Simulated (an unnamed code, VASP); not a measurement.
**Two plane-wave programs on AlN**

```
Al N
1.0
    -3.11356    0.00000    0.00000
     0.00000    5.39284    0.00000
     1.55678   -2.69642   -4.98335
Al N
4 4
Direct
  0.01620 0.33138 0.99849
  0.51620 0.83138 0.99849
  0.23229 0.91712 0.49849
  0.73229 0.41712 0.49849
  0.79310 0.13899 0.61651
  0.29310 0.63899 0.61651
  0.07340 0.72752 0.11651
  0.57340 0.22752 0.11651
```

Change from the starting cell: mode 4 frozen in at -0.053 Å and mode 15 at -0.014 Å (largest displacements).

Alike in both runs: task single point; functional PBEsol; k mesh 8 × 8 × 8; occupations gaussian, width 0.05 eV; no spin polarisation.

|  | VASP | unnamed code |
| --- | --- | --- |
| version | VASP 6.6.1 | unnamed code |
| potentials or method | VASP PAW PBE potentials, release 64 (Al, N) | scalar-relativistic, plane waves, PAW |
| plane-wave cutoff (eV) | 520 | 520 |
| valence electrons in the cell | 32 | 32 |

```tsv
	VASP	unnamed code	unnamed code less VASP
gap on the k mesh at the Fermi level (eV)	4.08	4.06	-0.016
least direct gap on the mesh (eV)	4.08	4.06	-0.016
pressure (GPa)	0.0	0.0	-0.02
traceless stress, the component that is largest in VASP (GPa)	-1.45	-1.43	+0.019
rms of the force components (eV/Å)	0.215	0.213	-0.0015
```

VASP's potentials were made for PBE, not for PBEsol, and the unnamed code warns of the same on its side. Atom by atom the forces differ by 0.002 eV/Å (rms over components).

How long it took:

- unnamed code: 15 s of wall time on 2 threads of an Arm Neoverse V1, started by `dft run input.yaml --threads 2 --pin off --max-ram 4096MiB --backend cpu --events-out ev --progress --plain --runs-dir out`.

Each run was timed once on a host shared with other jobs, which can slow it. A time includes anything else that the run computed. The unnamed code was a development build. These times show the scale of the cost.
